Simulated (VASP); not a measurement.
**LaGe3Ir: single point with LDA**

Crystal: LaGe3Ir.

```
CELL_PARAMETERS angstrom
-2.22362 2.22362 5.05176
2.22362 -2.22362 5.05176
2.22362 2.22362 -5.05176
ATOMIC_POSITIONS crystal
La 0.57853 0.57853 0.00000
Ge 0.34263 0.84263 0.50000
Ge 0.84263 0.34263 0.50000
Ge 0.00049 0.00049 0.00000
Ir 0.23877 0.23877 0.00000
```

| Item | Value |
| --- | --- |
| Program | VASP 6.6.1 |
| Task | single point |
| Functional | LDA |
| Potentials or basis | VASP PAW LDA potentials, release 64 (La, Ge_d, Ir) |
| Cutoff | 500 eV |
| k mesh | 6 × 6 × 6 |
| Occupations | gaussian, width 0.1 eV |
| Spin | no spin polarisation |

The pressure is -4.7 GPa and the largest force is 0.170 eV/Å. The band gap on the k mesh is zero (bands 31 and 32 overlap by 1.48 eV).

Forces in eV/Å, atoms in the order of the input:
```
La   0.000  0.000 -0.049
Ge   0.000  0.000 -0.086
Ge   0.000  0.000 -0.086
Ge   0.000  0.000  0.170
Ir   0.000  0.000  0.051
```

Stress tensor (GPa, compression positive):
```
-4.71  0.00  0.00
 0.00 -4.71  0.00
 0.00  0.00 -4.58
```

Levels at points of the mesh, in eV from the Fermi level:
```tsv
k point	band 27	band 28	band 29	band 30	band 31	band 32	band 33	band 34	band 35	band 36
(0.00, 0.00, 0.00)	-2.77	-2.66	-1.47	-1.47	-0.06	-0.06	1.24	1.27	1.77	1.79
(0.50, 0.00, 0.00)	-3.11	-2.59	-2.02	-1.27	-0.56	0.21	1.23	1.74	1.76	1.78
(0.50, 0.50, 0.00)	-2.95	-2.88	-2.75	-1.82	-1.65	1.56	1.59	1.72	1.80	1.83
(0.50, 0.50, 0.50)	-2.44	-2.44	-2.22	-0.29	0.82	0.82	0.95	1.30	1.74	1.76
```

It took 2.8 min on 1 thread of Intel(R) Xeon(R) Processor (Emerald Rapids) (shared host), peak memory 0.34 GiB.

Caveat: the cell stands under tension; spin-orbit coupling is left out, which moves the levels of the heavy elements.
